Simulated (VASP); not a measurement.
# MgSe (P6_3mc) in VASP: notebook

MgSe is run at these levels: PBEsol; tasks: single point.

Everything below comes from runs of VASP 6.6.1. Logs are shortened: lines on timing, memory, paths and dates and some standing lists are left out, and cuts for length are marked.

### Step 1. The cell of the first run

Symmetry: P6_3mc, No. 186, hexagonal system. Conventional cell: a = 4.220 Å, b = 4.220 Å, c = 6.783 Å, α = 90.00°, β = 90.00°, γ = 120.00°. Within 3.4 Å of Mg (site symmetry 3m) lie 4 Se at 2.57 to 2.58 Å. Se (site symmetry 3m) has 4 Mg at 2.57 to 2.58 Å within 3.4 Å.

### Step 2. Single point, PBEsol

Contents of INCAR:

```
SYSTEM = MgSe
ALGO     = Normal         ! electronic algorithm
EDIFF    = 1E-6           ! SCF threshold, eV
ENCUT    = 600            ! plane-wave cutoff, eV
GGA      = PS             ! functional
GGA_COMPAT= .FALSE.      
ISIF     = 2              ! what is computed and relaxed
ISMEAR   = 0              ! smearing method
LASPH    = .TRUE.         ! aspherical terms in the spheres
LCHARG   = .FALSE.        ! write CHGCAR
LREAL    = .FALSE.        ! projectors in reciprocal space
LWAVE    = .FALSE.        ! write WAVECAR
NBANDS   = 16             ! bands
NELM     = 120            ! most SCF steps
PREC     = Accurate       ! precision mode
SIGMA    = 0.05           ! smearing width, eV
```

Contents of KPOINTS:

```
k-points
0
G
  6 6 4
  0 0 0
```

Contents of POSCAR:

```
MgSe
1.0
    4.2200654990      0.0000000000      0.0000000000
   -2.1100327495      3.6546839278      0.0000000000
    0.0000000000      0.0000000000      6.7830314431
Mg Se
2 2
Direct
    0.6666666667      0.3333333333      0.4976091888
    0.3333333333      0.6666666667      0.9976091888
    0.6666666667      0.3333333333      0.8773908112
    0.3333333333      0.6666666667      0.3773908112
```

Potentials or basis: VASP PAW PBE potentials, release 64 (Mg, Se).

On the command line:

```console
$ cat potpaw_PBE.64/Mg/POTCAR potpaw_PBE.64/Se/POTCAR > POTCAR
$ mpirun -np 1 vasp_std > vasp.out
```

OUTCAR:

```text
SYSTEM = MgSe
   EDIFF = 1E-6
   ENCUT = 600
   GGA = PS
   ISIF = 2
   ISMEAR = 0
   LASPH = .TRUE.
   LREAL = .FALSE.
   NELM = 120
   PREC = Accurate

 ion  position               nearest neighbor table
   1  0.667  0.333  0.498-   4 2.57   4 2.57   4 2.57   3 2.58
   2  0.333  0.667  0.998-   3 2.57   3 2.57   3 2.57   4 2.58
   3  0.667  0.333  0.877-   2 2.57   2 2.57   2 2.57   1 2.58
   4  0.333  0.667  0.377-   1 2.57   1 2.57   1 2.57   2 2.58

  LATTYP: Found a hexagonal cell.
 ALAT       =     4.2200654990
 C/A-ratio  =     1.6073284750

  Lattice vectors:

 A1 = (   4.2200654990,   0.0000000000,   0.0000000000)
 A2 = (  -2.1100327495,   3.6546839278,   0.0000000000)
 A3 = (   0.0000000000,   0.0000000000,   6.7830314431)

Analysis of symmetry for initial positions (statically):
=====================================================================
 Subroutine PRICEL returns:
 Original cell was already a primitive cell.

 Routine SETGRP: Setting up the symmetry group for a
 hexagonal supercell.

 Subroutine GETGRP returns: Found 12 space group operations
 (whereof  6 operations were pure point group operations)
 out of a pool of 24 trial point group operations.

The static configuration has the point symmetry C_3v.
 The point group associated with its full space group is C_6v.

Analysis of symmetry for dynamics (positions and initial velocities):
=====================================================================
 Subroutine PRICEL returns:
 Original cell was already a primitive cell.

 Routine SETGRP: Setting up the symmetry group for a
 hexagonal supercell.

 Subroutine GETGRP returns: Found 12 space group operations
 (whereof  6 operations were pure point group operations)
 out of a pool of 24 trial point group operations.

The dynamic configuration has the point symmetry C_3v.
 The point group associated with its full space group is C_6v.

 Subroutine INISYM returns: Found 12 space group operations
 (whereof  6 operations are pure point group operations),
 and found     1 'primitive' translations

----------------------------------------------------------------------------------------

                                     Primitive cell

[... 87 lines left out ...]
   LASPH  =      T    aspherical Exc in radial PAW
   ENCUT  =  600.0 eV  44.10 Ry    6.64 a.u.   8.43  8.43 13.55*2*pi/ulx,y,z
   NELM   =    120;   NELMIN=  2; NELMDL= -5     # of ELM steps
   EDIFF  = 0.1E-05   stopping-criterion for ELM
   LREAL  =      F    real-space projection
   EDIFFG = 0.1E-04   stopping-criterion for IOM
   NSW    =      0    number of steps for IOM
   IBRION =     -1    ionic relax: 0-MD 1-quasi-New 2-CG
   NFREE  =      0    steps in history (QN), initial steepest desc. (CG)
   ISIF   =      2    stress and relaxation
   ISYM   =      2    0-nonsym 1-usesym 2-fastsym
   POTIM  = 0.5000    time-step for ionic-motion
   TEBEG  =    0.0;   TEEND  =   0.0 temperature during run
   PSTRESS=    0.0 pullay stress
   NELECT =      16.0000    total number of electrons
   NUPDOWN=      -1.0000    fix difference up-down
   EMIN   =  10.00;   EMAX   =-10.00  energy-range for DOS
   EFERMI =   0.00;   METHOD = LEGACY
   ISMEAR =     0;   SIGMA  =   0.05  broadening in eV -4-tet -1-fermi 0-gaus
   EFERMI_NEDOS =   21; number of points for ismear=-14 and -15
   IALGO  =     38    algorithm
   IMIX   =      4    mixing-type and parameters
     AMIX     =   0.40;   BMIX     =  1.00
     AMIX_MAG =   1.60;   BMIX_MAG =  1.00
  volume/ion in A,a.u.               =      26.15       176.49
  Fermi-wavevector in a.u.,A,eV,Ry     =   0.875489  1.654434 10.428600  0.766480
  Thomas-Fermi vector in A             =   1.995167
   LORBIT       =      0    0 simple, 1 ext, 2 COOP (PROOUT), +10 PAW based schemes
   GGA     = PS    functional components
   LHFCALC =     F    Hartree Fock is set to
   AEXX    =    0.0000 exact exchange contribution
   IVDW    =     0    specifies the selected vdW correction
   LEPSILON=     F    determine dielectric tensor
   LRPA    =     F    only Hartree local field effects (RPA)
 non-spin polarized calculation
 Gauss-broadening in eV      SIGMA  =   0.05
  energy-cutoff  :      600.00
  volume of cell :      104.61
 maximum number of plane-waves:      3543
 NGX is ok and might be reduce to    36
   NGX = 17   NGY = 17   NGZ = 27

 number of electron      15.9999999 magnetization

 Free energy of the ion-electron system (eV)
  ---------------------------------------------------
  ext. energy  EPLUGINS =         0.00000000
  ---------------------------------------------------
  free energy    TOTEN  =       -16.03424011 eV

  energy without entropy =      -16.03424011  energy(sigma->0) =      -16.03424011

 E-fermi :   0.9319     XC(G=0):  -8.3641

 val. band max:        0.6956472196   @ k =   0.0000   0.0000   0.0000
 cond. band min:       3.2174290754   @ k =   0.0000   0.0000   0.0000
 fundamental gap:      2.5217818558
 Fermi energy:         0.9319491278

 k-point     1 :       0.0000    0.0000    0.0000
  band No.  band energies     occupation
      1     -11.0375      2.00000
      2     -10.4394      2.00000
      3      -2.6312      2.00000
      4       0.1476      2.00000
      5       0.1476      2.00000
      6       0.6011      2.00000
[... 376 lines left out ...]
      3      -2.2289      2.00000
      4      -2.2289      2.00000
      5      -1.3446      2.00000
      6      -1.3446      2.00000
[... 8 lines left out ...]
     15       9.3504      0.00000
     16       9.3504      0.00000

------------------------ aborting loop because EDIFF is reached ----------------------------------------

  FORCE on cell =-STRESS in cart. coord.  units (eV):
  Direction    XX          YY          ZZ          XY          YZ          ZX
  --------------------------------------------------------------------------------------
  -------------------------------------------------------------------------------------
  Total        0.0083439      0.0083439      0.0049779      0.0000000     -0.0000000      0.0000000
  in kB        0.1277872      0.1277872      0.0762372      0.0000000     -0.0000000      0.0000000
  external PRESSURE =       0.1106038 kB  Pullay stress =       0.0000000 kB

 VOLUME and BASIS-vectors are now :
 -----------------------------------------------------------------------------
  energy-cutoff  :      600.00
  volume of cell :      104.61
      direct lattice vectors                 reciprocal lattice vectors
     4.220065499  0.000000000  0.000000000     0.236963147  0.136810737  0.000000000
    -2.110032750  3.654683928  0.000000000     0.000000000  0.273621473  0.000000000
     0.000000000  0.000000000  6.783031443     0.000000000  0.000000000  0.147426709

 POSITION                                       TOTAL-FORCE (eV/Angst)
 -----------------------------------------------------------------------------------
      2.11003      1.21823      3.37530         0.000000      0.000000     -0.000585
     -0.00000      2.43646      6.76681         0.000000      0.000000     -0.000585
      2.11003      1.21823      5.95137        -0.000000      0.000000      0.000585
     -0.00000      2.43646      2.55985         0.000000     -0.000000      0.000585
 -----------------------------------------------------------------------------------
    total drift:                               -0.000000     -0.000000     -0.000532

  FREE ENERGIE OF THE ION-ELECTRON SYSTEM (eV)
  ---------------------------------------------------
  free  energy   TOTEN  =       -16.0342401098 eV

  energy  without entropy=      -16.0342401098  energy(sigma->0) =      -16.03424011
```

OSZICAR:

```text
N       E                     dE             d eps       ncg     rms          rms(c)
DAV:   1     0.664712695956E+02    0.66471E+02   -0.62422E+03   672   0.894E+02
DAV:   2    -0.104896791708E+02   -0.76961E+02   -0.69080E+02   920   0.132E+02
DAV:   3    -0.166841831836E+02   -0.61945E+01   -0.61694E+01   936   0.416E+01
DAV:   4    -0.167472990437E+02   -0.63116E-01   -0.63112E-01   720   0.506E+00
DAV:   5    -0.167478840537E+02   -0.58501E-03   -0.58501E-03   936   0.502E-01    0.414E+00
DAV:   6    -0.161130083522E+02    0.63488E+00   -0.77531E-01   736   0.386E+00    0.248E+00
DAV:   7    -0.160309966811E+02    0.82012E-01   -0.32462E-01   832   0.248E+00    0.129E+00
DAV:   8    -0.160345861371E+02   -0.35895E-02   -0.14859E-02   744   0.683E-01    0.400E-01
DAV:   9    -0.160341061948E+02    0.47994E-03   -0.54368E-04   840   0.136E-01    0.199E-01
DAV:  10    -0.160342509858E+02   -0.14479E-03   -0.91827E-04   768   0.130E-01    0.424E-02
DAV:  11    -0.160342376628E+02    0.13323E-04   -0.75493E-05   816   0.413E-02    0.226E-02
DAV:  12    -0.160342400884E+02   -0.24257E-05   -0.74685E-06   768   0.134E-02    0.514E-03
DAV:  13    -0.160342401098E+02   -0.21320E-07   -0.24179E-07   632   0.253E-03
   1 F= -.16034240E+02 E0= -.16034240E+02  d E =-.390729E-13
```

stdout:

```text
POSCAR found type information on POSCAR MgSe
 POSCAR found :  2 types and       4 ions
 scaLAPACK will be used
 -----------------------------------------------------------------------------
|                                                                             |
|                                                                             |
|     You enforced a specific xc type in the INCAR file but a different       |
|     I HOPE YOU KNOW WHAT YOU ARE DOING!                                     |
|                                                                             |
 -----------------------------------------------------------------------------

 LDA part: xc-table for (Slater+PW92), standard interpolation
 POSCAR, INCAR and KPOINTS ok, starting setup
 FFT: planning ... GRIDC
 FFT: planning ... GRID_SOFT
 FFT: planning ... GRID
 WAVECAR not read
 entering main loop
```

It took 18 s on 1 thread of Intel Xeon 6975P-C (Granite Rapids), shared host; peak memory 0.25 GiB.

What came out:

| Quantity | Value |
| --- | --- |
| Free energy | -16.0342 eV |
| Pressure | 0.0 GPa |
| Band gap on the k mesh | 2.52 eV |

Caveat: the PAW data sets were made with another functional, which shifts forces and pressure a little.

### Step 3. Single point, PBEsol

Contents of INCAR:

```
PREC = Accurate
ENCUT = 600
EDIFF = 1E-6
ISMEAR = -4
SIGMA = 0.05
LREAL = False
LASPH = True
NELM = 120
ALGO = Normal
ISIF = 2
LWAVE = False
LCHARG = True
GGA = PS
LELF = True
LVHAR = True
NBANDS = 16
GGA_COMPAT = False
```

Contents of KPOINTS:

```
Automatic mesh
0
Gamma
  6 6 4
```

Contents of POSCAR:

```
MgSe
1.0
    4.3390439279      0.0000000000      0.0000000000
   -2.1695219639      3.7577222697      0.0000000000
    0.0000000000      0.0000000000      6.4161442561
Mg Se
2 2
Direct
    0.6666666667      0.3333333333      0.4976091888
    0.3333333333      0.6666666667      0.9976091888
    0.6666666667      0.3333333333      0.8773908112
    0.3333333333      0.6666666667      0.3773908112
```

Potentials or basis: VASP PAW PBE potentials, release 64 (Mg, Se).

On the command line:

```console
$ cat potpaw_PBE.64/Mg/POTCAR potpaw_PBE.64/Se/POTCAR > POTCAR
$ mpirun -np 1 vasp_std > vasp.out
```

Run time: 22 s. Hardware: 1 thread of Intel Xeon 6975P-C (Granite Rapids), shared host; peak memory 0.25 GiB.

The run converged. Its results:

```yaml
Free_energy: -15.8977 eV
Pressure: 0.5 GPa
Largest_force: 0.759 eV/Å
Band_gap_on_the_k_mesh: 2.39 eV
```

Forces in eV/Å, atoms in the order of the input:
```
Mg   0.000  0.000 -0.759
Mg   0.000  0.000 -0.759
Se   0.000  0.000  0.759
Se   0.000  0.000  0.759
```

Stress tensor (GPa, compression positive):
```
-2.15  0.00  0.00
 0.00 -2.15  0.00
 0.00  0.00  5.68
```

Levels at points of the mesh, in eV from the valence-band top:
```csv
k point,band 6,band 7,band 8,band 9,band 10,band 11
"(0.00, 0.00, 0.00)",-0.26,-0.26,0.00,2.39,3.32,6.27
"(0.50, 0.00, 0.00)",-1.57,-1.18,-0.51,3.69,4.57,5.15
"(0.00, 0.00, 0.50)",-0.59,-0.59,-0.59,3.83,3.83,6.44
"(0.50, 0.00, 0.50)",-1.11,-0.85,-0.85,3.89,3.89,5.61
```

Caveat: the stress differs along the axes, from -2 to 6 GPa; the PAW data sets were made with another functional, which shifts forces and pressure a little.
